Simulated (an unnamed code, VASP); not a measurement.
# Cs: VASP beside the unnamed code

```xyz
2
Lattice="5.7806 0.0000 0.0000 -2.8903 5.0061 0.0000 0.0000 0.0000 9.6149" Properties=species:S:1:pos:R:3 pbc="T T T"
Cs    0.0000    3.3374    2.4037
Cs    2.8903    1.6687    7.2112
```

Alike in both runs: task single point; functional PBE; k mesh 9 × 9 × 4; occupations gaussian, width 0.05 eV; no spin polarisation.

|  | VASP | unnamed code |
| --- | --- | --- |
| version | VASP 6.6.1 | unnamed code |
| potentials or method | VASP PAW PBE potentials, release 64 (Cs_sv) | scalar-relativistic, plane waves, PAW |
| plane-wave cutoff (eV) | 520 | 420 |
| valence electrons in the cell | 18 | 18 |

VASP gave:

- gap on the k mesh at the Fermi level (eV): none
- pressure (GPa): -0.3

Q: Which values does the unnamed code return?

A: gap on the k mesh at the Fermi level (eV): none; pressure (GPa): -0.2.

A gap of «none» marks a metal or a gap that the smearing closes.

Neither program's run includes spin-orbit coupling.

Cost of the runs:

- unnamed code: 12 s of wall time on 1 thread of an Arm Neoverse V2, started by `dft run input.yaml --threads 1 --pin off --max-ram 2560MiB --backend cpu --events-out ev --progress --plain --runs-dir out`.

Each time is that of a single run on a shared host, so it is rough. A run may also have computed things that aren't shown. The unnamed code was a development build.
